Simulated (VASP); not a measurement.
Wanted: the native input for a VASP 6.6.1 run.

```
Task                   : relaxation of cell and atoms
Functional             : PBEsol
Potentials or basis    : VASP PAW PBE potentials, release 64 (Cd)
Cutoff                 : 500 eV
k mesh                 : 8 × 8 × 8
Occupations            : fermi-dirac, width 0.05 eV
Spin                   : no spin polarisation
Dipole correction      : no
Further INCAR settings : ALGO = Normal; EDIFF = 1e-07; IBRION = 2; EDIFFG = -0.02; NSW = 50; ISIF = 3
```

The structure of Cd lies in POSCAR:

```
Cd
1.0
    2.8700000000      0.0000000000      0.0000000000
    0.0000000000      2.8700000000      0.0000000000
    0.0000000000      0.0000000000      2.8700000000
Cd
1
Direct
    0.0000000000      0.0000000000      0.0000000000
```

This isn't the form of Cd at room conditions, which is hcp.

One way to write it, as run:

INCAR

```
  ALGO = Normal
  EDIFF = 1E-7
  EDIFFG = -0.02
  ENCUT = 500
  GGA = PS
  GGA_COMPAT = False
  IBRION = 2
  ISIF = 3
  ISMEAR = -1
  LASPH = True
  LCHARG = False
  LREAL = False
  LWAVE = False
  NELM = 120
  NELMIN = 4
  NSW = 50
  PREC = Accurate
  SIGMA = 0.05
```

KPOINTS

```
k-points
0
Gamma
  8 8 8
```

Potentials or basis: VASP PAW PBE potentials, release 64 (Cd).

Command:

```bash
$ cat potpaw_PBE.64/Cd/POTCAR > POTCAR
$ mpirun -np 1 vasp_std > vasp.out
```

It gave:

- Relaxed volume: 24.73 Å³/atom
- Relaxed cell: a = 2.913 Å, b = 2.913 Å, c = 2.913 Å, α = 90.00°, β = 90.00°, γ = 90.00°
- Space group after relaxing (to 0.1 Å): Pm-3m (No. 221)
- Energy gained by relaxing: 7.4 meV/atom
- Ionic steps: 3
- Pressure after relaxing: 0.0 GPa
- Band gap on the k mesh: zero (bands 6 and 7 overlap by 7.05 eV)

Caveat: the PAW data sets were made with another functional, which shifts forces and pressure a little.

Run time: 22 s on 1 thread of Intel Xeon 8259CL (shared host), peak memory 0.14 GiB.
